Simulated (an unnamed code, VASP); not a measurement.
GaSb in VASP and in the unnamed code

```xyz
2
Lattice="-1.7905 2.6856 2.4505 1.7905 -2.6856 2.4505 1.7905 2.6856 -2.4505" Properties=species:S:1:pos:R:3 pbc="T T T"
Ga    0.0000    0.0000    0.0000
Sb    0.0000    0.0000    2.4505
```

Change from the starting cell: strain +e along x and -e along y +0.0400, strain +e along z and -e/2 along x and y -0.1500.

Alike in both runs: task single point; functional PBE; k mesh 16 × 16 × 16; occupations gaussian, width 0.15 eV; no spin polarisation.

```csv
,VASP,unnamed code
version,VASP 6.6.1,unnamed code
potentials or method,"VASP PAW PBE potentials, release 64 (Ga_d, Sb)","scalar-relativistic, plane waves, PAW"
plane-wave cutoff (eV),520,420
valence electrons in the cell,18,28
```

The unnamed code gave:

| Property | Result |
| --- | --- |
| gap on the k mesh at the Fermi level (eV) | none |
| pressure (GPa) | 9.6 |
| traceless stress, the component that is largest in VASP (GPa) | 27.85 |

What did VASP give for the same quantities?

gap on the k mesh at the Fermi level (eV): none; pressure (GPa): 9.6; traceless stress, the component that is largest in VASP (GPa): 28.00.

A gap of «none» marks a metal or a gap that the smearing closes. VASP's potentials hold 18 valence electrons a cell and the unnamed code's 28, so a difference there can come from the potentials and not from the codes.

Neither program's run includes spin-orbit coupling.

How long it took:

- unnamed code: 15 s of wall time on 2 threads of an Intel Xeon Platinum 8488C (Sapphire Rapids), started by `dft run input.yaml --threads 2 --pin off --max-ram 4096MiB --backend cpu --events-out ev --progress --plain --runs-dir out`.

Each run was timed once on a host shared with other jobs, which can slow it. A run may also have computed things that aren't shown. The unnamed code was a development build.
